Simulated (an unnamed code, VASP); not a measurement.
Na in VASP and in the unnamed code

```
Na
1.0
    -2.21997    2.11873    2.11873
     2.11873   -2.21997    2.11873
     2.11873    2.11873   -2.21997
Na
1
Direct
  0.00000 0.00000 0.00000
```

Alike in both runs: task single point; functional PBEsol; k mesh 18 × 18 × 18; occupations gaussian, width 0.15 eV; no spin polarisation.

```csv
,VASP,unnamed code
version,VASP 6.6.1,unnamed code
potentials or method,"VASP PAW PBE potentials, release 64 (Na_pv)","scalar-relativistic, plane waves, PAW"
plane-wave cutoff (eV),520,420
valence electrons in the cell,7,9
```

|  | VASP | unnamed code | unnamed code less VASP |
| --- | --- | --- | --- |
| gap on the k mesh at the Fermi level (eV) | none | none | - |
| pressure (GPa) | -0.3 | -0.3 | -0.01 |
| traceless stress, the component that is largest in VASP (GPa) | 0.33 | 0.33 | -0.001 |

VASP's potentials were made for PBE, not for PBEsol. A gap of «none» marks a metal or a gap that the smearing closes. VASP's potentials hold 7 valence electrons a cell and the unnamed code's 9, so a difference there can come from the potentials and not from the codes.

Run times:

|  | VASP | unnamed code |
| --- | --- | --- |
| wall time | not given | 6.7 s |
| run on | 1 core | 1 thread |
| processor | Intel Xeon 6975P-C (Granite Rapids) | Arm Neoverse V2 |
| launch command | `mpirun -np 1 vasp_std > vasp.out` | `dft run input.yaml --threads 1 --pin off --max-ram 2560MiB --backend cpu --events-out ev --progress --plain --runs-dir out` |

Each run was timed once on a host shared with other jobs, which can slow it. A run may also have computed things that aren't shown. The unnamed code was a development build. These times show the scale of the cost.
